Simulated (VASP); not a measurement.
# RbTlS (P-6m2) in VASP: further runs

RbTlS is run at these levels: PBE; tasks: relaxation of cell and atoms.

All numbers are computed with VASP 6.6.1; they aren't measurements. Logs are shortened: lines on timing, memory, paths and dates and some standing lists are left out, and cuts for length are marked.

**1. The cell of the first run**

The structure is hexagonal, space group P-6m2 (No. 187). The conventional cell has a = 5.074 Å, b = 5.074 Å, c = 4.417 Å, α = 90.00°, β = 90.00°, γ = 120.00°. Rb (site symmetry -6m2) has 6 S at 3.67 Å and 6 Tl at 3.67 Å and 2 Rb at 4.42 Å within 4.8 Å. Tl (site symmetry -6m2) has 3 S at 2.93 Å and 6 Rb at 3.67 Å within 3.9 Å. Within 3.9 Å of S (site symmetry -6m2) lie 3 Tl at 2.93 Å and 6 Rb at 3.67 Å.

The cell was generated, and may not be a known phase.

**2. Relaxation of cell and atoms, PBE**

INCAR

```
ALGO = Normal
EDIFF = 1E-7
EDIFFG = -0.08
ENCUT = 500
GGA = PE
GGA_COMPAT = F
IBRION = 2
ISIF = 3
ISMEAR = 0
LASPH = T
LCHARG = F
LREAL = F
LWAVE = F
NELM = 120
NELMIN = 4
NSW = 36
PREC = Accurate
SIGMA = 0.15
```

KPOINTS

```
k-points
0
Gamma
  3 3 3
```

POSCAR

```
RbTlS
1.0
    5.0743062300      0.0000000000      0.0000000000
   -2.5371531100      4.3944781000      0.0000000000
    0.0000000000      0.0000000000      4.4169465500
Rb Tl S
1 1 1
Direct
    0.3333333300      0.6666666700      0.0000000000
    0.6666666700      0.3333333300      0.5000000000
    0.0000000000      0.0000000000      0.5000000000
```

Potentials or basis: VASP PAW PBE potentials, release 64 (Rb_sv, Tl_d, S).

Launch:

```sh
$ cat potpaw_PBE.64/Rb_sv/POTCAR potpaw_PBE.64/Tl_d/POTCAR potpaw_PBE.64/S/POTCAR > POTCAR
$ mpirun -np 1 vasp_std > vasp.out
```

OUTCAR:

```text
EDIFF = 1E-7
   EDIFFG = -0.08
   ENCUT = 500
   GGA = PE
   IBRION = 2
   ISIF = 3
   ISMEAR = 0
   LASPH = T
   LREAL = F
   NELM = 120
   NELMIN = 4
   NSW = 36
   PREC = Accurate

 ion  position               nearest neighbor table
   1  0.333  0.667  0.000-   3 3.67   3 3.67   2 3.67   2 3.67   2 3.67   2 3.67   3 3.67   3 3.67
                             3 3.67   3 3.67   2 3.67   2 3.67
   2  0.667  0.333  0.500-   3 2.93   3 2.93   3 2.93   1 3.67   1 3.67   1 3.67   1 3.67   1 3.67
                             1 3.67
   3  0.000  0.000  0.500-   2 2.93   2 2.93   2 2.93   1 3.67   1 3.67   1 3.67   1 3.67   1 3.67
                             1 3.67

  LATTYP: Found a hexagonal cell.
 ALAT       =     5.0743062300
 C/A-ratio  =     0.8704532895

  Lattice vectors:

 A1 = (   5.0743062300,   0.0000000000,   0.0000000000)
 A2 = (  -2.5371531100,   4.3944781000,   0.0000000000)
 A3 = (   0.0000000000,   0.0000000000,   4.4169465500)

Analysis of symmetry for initial positions (statically):
=====================================================================
 Subroutine PRICEL returns:
 Original cell was already a primitive cell.

 Routine SETGRP: Setting up the symmetry group for a
 hexagonal supercell.

 Subroutine GETGRP returns: Found 12 space group operations
 (whereof 12 operations were pure point group operations)
 out of a pool of 24 trial point group operations.

The static configuration has the point symmetry D_3h.

Analysis of symmetry for dynamics (positions and initial velocities):
=====================================================================
 Subroutine PRICEL returns:
 Original cell was already a primitive cell.

 Routine SETGRP: Setting up the symmetry group for a
 hexagonal supercell.

 Subroutine GETGRP returns: Found 12 space group operations
 (whereof 12 operations were pure point group operations)
 out of a pool of 24 trial point group operations.

The dynamic configuration has the point symmetry D_3h.

 Subroutine INISYM returns: Found 12 space group operations
 (whereof 12 operations are pure point group operations),
 and found     1 'primitive' translations

----------------------------------------------------------------------------------------

                                     Primitive cell

  volume of cell :      98.4932

  direct lattice vectors                    reciprocal lattice vectors
     5.074306230  0.000000000  0.000000000     0.197071275  0.113779154  0.000000000
    -2.537153110  4.394478100  0.000000000     0.000000000  0.227558308  0.000000000
     0.000000000  0.000000000  4.416946550     0.000000000  0.000000000  0.226400747

  length of vectors
     5.074306230  5.074306226  4.416946550     0.227558308  0.227558308  0.226400747

  position of ions in fractional coordinates (direct lattice)
     0.333333330  0.666666670  0.000000000
     0.666666670  0.333333330  0.500000000
     0.000000000  0.000000000  0.500000000

  ion indices of the primitive-cell ions
   primitive index   ion index
                 1           1
                 2           2
                 3           3

----------------------------------------------------------------------------------------

 KPOINTS: k-points

Automatic generation of k-mesh.
 Grid dimensions read from file:
 generate k-points for:    3    3    3

 Generating k-lattice:

  Cartesian coordinates                     Fractional coordinates (reciprocal lattice)
     0.065690425  0.037926385  0.000000000     0.333333333 -0.000000000  0.000000000
     0.000000000  0.075852769  0.000000000     0.000000000  0.333333333  0.000000000
     0.000000000  0.000000000  0.075466916     0.000000000  0.000000000  0.333333333

  Length of vectors
     0.075852769  0.075852769  0.075466916

  Shift w.r.t. Gamma in fractional coordinates (k-lattice)
     0.000000000  0.000000000  0.000000000

 Subroutine IBZKPT returns following result:
 ===========================================

 Found      6 irreducible k-points:

 Following reciprocal coordinates:
            Coordinates               Weight
  0.000000  0.000000  0.000000      1.000000
  0.333333 -0.000000  0.000000      6.000000
  0.333333  0.333333  0.000000      2.000000
  0.000000  0.000000  0.333333      2.000000
  0.333333 -0.000000  0.333333     12.000000
  0.333333  0.333333  0.333333      4.000000
   k-points           NKPTS =      6   k-points in BZ     NKDIM =      6   number of bands    NBANDS=     18
   number of dos      NEDOS =    301   number of ions     NIONS =      3
   total plane-waves  NPLWV =  51200
   dimension x,y,z NGX =    40 NGY =   40 NGZ =   32
   dimension x,y,z NGXF=    80 NGYF=   80 NGZF=   64
   ions per type =               1   1   1
   NGX,Y,Z   is equivalent  to a cutoff of  13.10, 13.10, 12.04 a.u.
   NGXF,Y,Z  is equivalent  to a cutoff of  26.21, 26.21, 24.09 a.u.
 SYSTEM =  unknown system
   PREC   = accura    normal or accurate (medium, high low for compatibility)
   ISTART =      0    job   : 0-new  1-cont  2-samecut
   ICHARG =      2    charge: 1-file 2-atom 10-const
   ISPIN  =      1    spin polarized calculation?
   LNONCOLLINEAR =      F non collinear calculations
   LSORBIT =      F    spin-orbit coupling
   LASPH  =      T    aspherical Exc in radial PAW
   ENCUT  =  500.0 eV  36.75 Ry    6.06 a.u.   9.25  9.25  8.05*2*pi/ulx,y,z
   NELM   =    120;   NELMIN=  4; NELMDL= -5     # of ELM steps
   EDIFF  = 0.1E-06   stopping-criterion for ELM
   LREAL  =      F    real-space projection
   EDIFFG = -.8E-01   stopping-criterion for IOM
   NSW    =     36    number of steps for IOM
   IBRION =      2    ionic relax: 0-MD 1-quasi-New 2-CG
   NFREE  =      1    steps in history (QN), initial steepest desc. (CG)
   ISIF   =      3    stress and relaxation
   ISYM   =      2    0-nonsym 1-usesym 2-fastsym
   POTIM  = 0.5000    time-step for ionic-motion
   TEBEG  =    0.0;   TEEND  =   0.0 temperature during run
   PSTRESS=    0.0 pullay stress
   NELECT =      28.0000    total number of electrons
   NUPDOWN=      -1.0000    fix difference up-down
   EMIN   =  10.00;   EMAX   =-10.00  energy-range for DOS
   EFERMI =   0.00;   METHOD = LEGACY
   ISMEAR =     0;   SIGMA  =   0.15  broadening in eV -4-tet -1-fermi 0-gaus
   EFERMI_NEDOS =   21; number of points for ismear=-14 and -15
   IALGO  =     38    algorithm
   IMIX   =      4    mixing-type and parameters
     AMIX     =   0.40;   BMIX     =  1.00
     AMIX_MAG =   1.60;   BMIX_MAG =  1.00
  volume/ion in A,a.u.               =      32.83       221.55
  Fermi-wavevector in a.u.,A,eV,Ry     =   1.076446  2.034187 15.765552  1.158735
  Thomas-Fermi vector in A             =   2.212330
   LORBIT       =      0    0 simple, 1 ext, 2 COOP (PROOUT), +10 PAW based schemes
   GGA     = PE    functional components
   LHFCALC =     F    Hartree Fock is set to
   AEXX    =    0.0000 exact exchange contribution
   IVDW    =     0    specifies the selected vdW correction
   LEPSILON=     F    determine dielectric tensor
   LRPA    =     F    only Hartree local field effects (RPA)
 conjugate gradient relaxation of ions
 non-spin polarized calculation
 Gauss-broadening in eV      SIGMA  =   0.15
  energy-cutoff  :      500.00
  volume of cell :       98.49
 maximum number of plane-waves:      2510
 NGX is ok and might be reduce to    40

--------------------------------------- Ionic step        1  -------------------------------------------

 number of electron      28.0000000 magnetization

 Free energy of the ion-electron system (eV)
  ---------------------------------------------------
  ext. energy  EPLUGINS =         0.00000000
  ---------------------------------------------------
  free energy    TOTEN  =        -8.85570230 eV

  energy without entropy =       -8.85562318  energy(sigma->0) =       -8.85566274

------------------------ aborting loop because EDIFF is reached ----------------------------------------

  FORCE on cell =-STRESS in cart. coord.  units (eV):
  Direction    XX          YY          ZZ          XY          YZ          ZX
  --------------------------------------------------------------------------------------
  -------------------------------------------------------------------------------------
  Total        0.6502427      0.6502427      1.1850941      0.0000000      0.0000000      0.0000000
  in kB       10.5774245     10.5774245     19.2777926      0.0000000      0.0000000      0.0000000
  external PRESSURE =      13.4775472 kB  Pullay stress =       0.0000000 kB

 VOLUME and BASIS-vectors are now :
 -----------------------------------------------------------------------------
  energy-cutoff  :      500.00
  volume of cell :       98.49
      direct lattice vectors                 reciprocal lattice vectors
     5.074306230  0.000000000  0.000000000     0.197071275  0.113779154  0.000000000
    -2.537153110  4.394478100  0.000000000     0.000000000  0.227558308  0.000000000
     0.000000000  0.000000000  4.416946550     0.000000000  0.000000000  0.226400747

 POSITION                                       TOTAL-FORCE (eV/Angst)
 -----------------------------------------------------------------------------------
     -0.00000      2.92965      0.00000         0.000000      0.000000      0.000000
      2.53715      1.46483      2.20847        -0.000000     -0.000000      0.000000
      0.00000      0.00000      2.20847        -0.000000      0.000000      0.000000
 -----------------------------------------------------------------------------------
    total drift:                               -0.000002      0.000001      0.000000

  FREE ENERGIE OF THE ION-ELECTRON SYSTEM (eV)
  ---------------------------------------------------
  free  energy   TOTEN  =        -8.8557023033 eV
[... 128 lines left out ...]
 VOLUME and BASIS-vectors are now :
 -----------------------------------------------------------------------------
  energy-cutoff  :      500.00
  volume of cell :      107.77
      direct lattice vectors                 reciprocal lattice vectors
     5.159136091  0.000000000 -0.000000000     0.193830902  0.111908323  0.000000000
    -2.579568040  4.467942915 -0.000000000    -0.000000000  0.223816647  0.000000000
     0.000000000 -0.000000000  4.675407749    -0.000000000  0.000000000  0.213885088

 POSITION                                       TOTAL-FORCE (eV/Angst)
 -----------------------------------------------------------------------------------
     -0.00000      2.97863     -0.00000        -0.000000      0.000000      0.000000
      2.57957      1.48931      2.33770         0.000000     -0.000000     -0.000000
     -0.00000     -0.00000      2.33770         0.000000      0.000000      0.000000
 -----------------------------------------------------------------------------------
    total drift:                               -0.000002      0.000001      0.000000

  FREE ENERGIE OF THE ION-ELECTRON SYSTEM (eV)
  ---------------------------------------------------
  free  energy   TOTEN  =        -8.9027454107 eV

  energy  without entropy=       -8.9025885060  energy(sigma->0) =       -8.90266696

--------------------------------------- Ionic step        6  -------------------------------------------

 number of electron      28.0000010 magnetization

 Free energy of the ion-electron system (eV)
  ---------------------------------------------------
  ext. energy  EPLUGINS =         0.00000000
  ---------------------------------------------------
  free energy    TOTEN  =        -8.90839186 eV

  energy without entropy =       -8.90797738  energy(sigma->0) =       -8.90818462

 E-fermi :   2.6859     XC(G=0):  -7.9538

 val. band max:        2.3739040300   @ k =   0.3333   0.3333   0.3333
 cond. band min:       3.0054407708   @ k =   0.3333   0.3333   0.3333
 fundamental gap:      0.6315367408
 Fermi energy:         2.6859224541

 k-point     1 :       0.0000    0.0000    0.0000
  band No.  band energies     occupation
      1     -25.2051      2.00000
      2      -9.5556      2.00000
      3      -9.3383      2.00000
      4      -9.3383      2.00000
      5      -9.2663      2.00000
      6      -8.9539      2.00000
[... 10 lines left out ...]
     17       5.1717      0.00000
     18       5.9232      0.00000

 k-point     2 :       0.3333   -0.0000    0.0000
  band No.  band energies     occupation
      1     -25.2032      2.00000
      2      -9.6666      2.00000
      3      -9.3321      2.00000
      4      -9.3177      2.00000
      5      -9.2552      2.00000
      6      -8.9558      2.00000
[... 10 lines left out ...]
     17       5.9964      0.00000
     18       6.3302      0.00000
[... 95 lines left out ...]
 VOLUME and BASIS-vectors are now :
 -----------------------------------------------------------------------------
  energy-cutoff  :      500.00
  volume of cell :      108.97
      direct lattice vectors                 reciprocal lattice vectors
     5.113219663  0.000000000 -0.000000000     0.195571492  0.112913254  0.000000000
    -2.556609826  4.428178121 -0.000000000    -0.000000000  0.225826508  0.000000000
     0.000000000 -0.000000000  4.812574615     0.000000000  0.000000000  0.207788986

 POSITION                                       TOTAL-FORCE (eV/Angst)
 -----------------------------------------------------------------------------------
     -0.00000      2.95212     -0.00000         0.000000      0.000000     -0.000000
      2.55661      1.47606      2.40629        -0.000000     -0.000000      0.000000
     -0.00000     -0.00000      2.40629        -0.000000     -0.000000     -0.000000
 -----------------------------------------------------------------------------------
    total drift:                               -0.000002      0.000001      0.000000

  FREE ENERGIE OF THE ION-ELECTRON SYSTEM (eV)
  ---------------------------------------------------
  free  energy   TOTEN  =        -8.9083918590 eV

  energy  without entropy=       -8.9079773817  energy(sigma->0) =       -8.90818462

 reached required accuracy - stopping structural energy minimisation
```

Wall time 90 s (1 thread of Intel Xeon 8481C, shared host); peak memory 0.22 GiB.

Results:

| Item | Value |
| --- | --- |
| Free energy | -8.9084 eV |
| Relaxed volume | 36.32 Å³/atom |
| Relaxed cell | a = 5.113 Å, b = 5.113 Å, c = 4.813 Å, α = 90.00°, β = 90.00°, γ = 120.00° |
| Space group after relaxing (to 0.1 Å) | P-6m2 (No. 187) |
| Energy gained by relaxing | 17.6 meV/atom |
| Ionic steps | 6 |
| Pressure after relaxing | 0.0 GPa |
| Band gap on the k mesh | 0.63 eV |

Step by step:
```
step  energy change (eV)  largest force (eV/Å)  pressure (GPa)  volume (Å³)
   1              0.0000                0.0000            1.35        98.49
   2             -0.0267                0.0000            0.53       102.48
   3             -0.0353                0.0000           -0.39       108.19
   4             -0.0360                0.0000           -0.22       107.02
   5             -0.0470                0.0000           -0.13       107.77
   6             -0.0527                0.0000            0.03       108.97
```

Final structure:
```xyz
3
Lattice="5.1132 0.0000 0.0000 -2.5566 4.4282 0.0000 0.0000 0.0000 4.8126" Properties=species:S:1:pos:R:3 pbc="T T T"
Rb    0.0000    2.9521    0.0000
Tl    2.5566    1.4761    2.4063
S     0.0000    0.0000    2.4063
```

Caveat: the k points lie up to 0.47 Å⁻¹ apart in the final cell; spin-orbit coupling is left out, which moves the levels of the heavy elements.

**3. Relaxation of cell and atoms, PBE**

This run uses another cell than the first one, of 29.99 Å³/atom.

INCAR

```
PREC = Accurate
ENCUT = 500
EDIFF = 1E-7
ISMEAR = 0
SIGMA = 0.15
LREAL = False
LASPH = True
NELM = 120
ALGO = Normal
ISIF = 3
LWAVE = False
LCHARG = False
GGA = PE
IBRION = 2
NSW = 36
EDIFFG = -0.08
GGA_COMPAT = False
NELMIN = 4
```

KPOINTS

```
regular mesh
0
Gamma
  4 4 3
```

POSCAR

```
RbTlS
1.0
    4.7519394100      0.0000000000      0.0000000000
   -2.3759697000      4.1153002400      0.0000000000
    0.0000000000      0.0000000000      4.6005533400
Rb Tl S
1 1 1
Direct
    0.0000000000      0.0000000000      0.5000000000
    0.3333333300      0.6666666700      0.0000000000
    0.6666666700      0.3333333300      0.0000000000
```

Potentials or basis: VASP PAW PBE potentials, release 64 (Rb_sv, Tl_d, S).

Launch:

```sh
$ cat potpaw_PBE.64/Rb_sv/POTCAR potpaw_PBE.64/Tl_d/POTCAR potpaw_PBE.64/S/POTCAR > POTCAR
$ mpirun -np 1 vasp_std > vasp.out
```

Wall time 55 s (1 thread of Intel Xeon 8481C, shared host); peak memory 0.22 GiB.

Results (log left out):

| Item | Value |
| --- | --- |
| Free energy | -8.8836 eV |
| Relaxed volume | 36.08 Å³/atom |
| Relaxed cell | a = 5.145 Å, b = 5.145 Å, c = 4.722 Å, α = 90.00°, β = 90.00°, γ = 120.00° |
| Space group after relaxing (to 0.1 Å) | P-6m2 (No. 187) |
| Energy gained by relaxing | 120.1 meV/atom |
| Ionic steps | 5 |
| Pressure after relaxing | 0.1 GPa |
| Band gap on the k mesh | 0.71 eV (least direct gap 0.89 eV) |

Stress tensor (GPa, compression positive):
```
-0.02  0.00  0.00
 0.00 -0.02  0.00
 0.00  0.00  0.33
```

Step by step:
```
step  energy change (eV)  largest force (eV/Å)  pressure (GPa)  volume (Å³)
   1              0.0000                0.0000            6.17        89.97
   2             -0.3555                0.0000            0.57       105.77
   3             -0.3591                0.0000            0.04       108.23
   4             -0.3592                0.0000            0.11       107.84
   5             -0.3604                0.0000            0.10       108.24
```

Final structure:
```
Rb Tl S
1.0
     5.14502    0.00000    0.00000
    -2.57251    4.45572    0.00000
     0.00000    0.00000    4.72167
Rb Tl S
1 1 1
Direct
  0.00000 0.00000 0.50000
  0.33333 0.66667 0.00000
  0.66667 0.33333 0.00000
```

Levels at points of the mesh, in eV from the valence-band top:
| k point | band 10 | band 11 | band 12 | band 13 | band 14 | band 15 | band 16 | band 17 | band 18 |
| --- | --- | --- | --- | --- | --- | --- | --- | --- | --- |
| (0.00, 0.00, 0.00) | -10.82 | -4.83 | -1.57 | -1.57 | -1.08 | 3.04 | 3.04 | 3.09 | 3.93 |
| (0.50, 0.00, 0.00) | -10.33 | -5.96 | -1.99 | -0.91 | -0.76 | 2.70 | 2.80 | 4.29 | 4.64 |

Caveat: the k points lie up to 0.44 Å⁻¹ apart in the final cell; the volume moved by over 15 % at a fixed basis, so the end points are rough; spin-orbit coupling is left out, which moves the levels of the heavy elements.
